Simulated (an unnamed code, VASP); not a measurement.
# One calculation of K2Li2C, two programs

Contents of INCAR:

```
SYSTEM = K2Li2C
ALGO = Normal
EDIFF = 1E-6
ENCUT = 520
GGA = PE
ISIF = 2
ISMEAR = 0
LASPH = .True.
LCHARG = .False.
LREAL = .False.
LWAVE = .False.
NBANDS = 22
NELM = 60
PREC = Accurate
SIGMA = 0.1
```

KPOINTS

```
k-points
0
Gamma
  4 4 4
  0 0 0
```

The input POSCAR:

```
K2Li2C
1.0
    4.0547445400      0.0000000000      0.0000000000
    0.0000000000      4.0547445400      0.0000000000
    0.0000000000      0.0000000000      6.5908469800
K Li C
2 2 1
Direct
    0.5000000000      0.5000000000      0.7952305000
    0.5000000000      0.5000000000      0.2047695000
    0.0000000000      0.5000000000      0.0000000000
    0.5000000000      0.0000000000      0.0000000000
    0.0000000000      0.0000000000      0.0000000000
```

Input for the unnamed code:

```yaml
crystal:
  lattice:
    - [4.05474454, 0.0, 0.0]
    - [0.0, 4.05474454, 0.0]
    - [0.0, 0.0, 6.59084698]
  atoms:
    - { symbol: K, position: [0.5, 0.5, 0.7952305] }
    - { symbol: K, position: [0.5, 0.5, 0.2047695] }
    - { symbol: Li, position: [0.0, 0.5, 0.0] }
    - { symbol: Li, position: [0.5, 0.0, 0.0] }
    - { symbol: C, position: [0.0, 0.0, 0.0] }
basis:
  ecutwfc: 420
kpoints:
  mp_grid: { grid: [4, 4, 4] }
hamiltonian:
  xc: pbe
scf:
  occupations: { method: gaussian, width: 0.1 }
  lower_state_search: "off"
output:
  forces: true
  stress: true
  eigenvalues: true
```

Alike in both runs: task single point; functional PBE; k mesh 4 × 4 × 4; occupations gaussian, width 0.1 eV; no spin polarisation.

|  | VASP | unnamed code |
| --- | --- | --- |
| version | VASP 6.6.1 | unnamed code |
| potentials or method | VASP PAW PBE potentials, release 64 (K_sv, Li_sv, C) | scalar-relativistic, plane waves, PAW |
| plane-wave cutoff (eV) | 520 | 420 |
| valence electrons in the cell | 28 | 28 |

|  | VASP | unnamed code | unnamed code less VASP |
| --- | --- | --- | --- |
| gap on the k mesh at the Fermi level (eV) | none | none | - |
| rms of the force components (eV/Å) | 1.161 | 1.144 | -0.0167 |

Atom by atom the forces differ by 0.017 eV/Å (rms over components). A gap of «none» marks a metal or a gap that the smearing closes.

The k mesh is coarse, so the values compare programs but aren't converged. Noted on VASP's run: the cutoff is under 1.25 times that of the potentials, so the pressure is a little rough.

Time and hardware:

- unnamed code: 2.2 s of wall time on 1 thread of an Arm Neoverse V2, started by `dft run input.yaml --threads 1 --pin off --max-ram 2560MiB --backend cpu --events-out ev --progress --plain --runs-dir out`.

Each run was timed once on a host shared with other jobs, which can slow it. A run may also have computed things that aren't shown. The unnamed code was a development build.
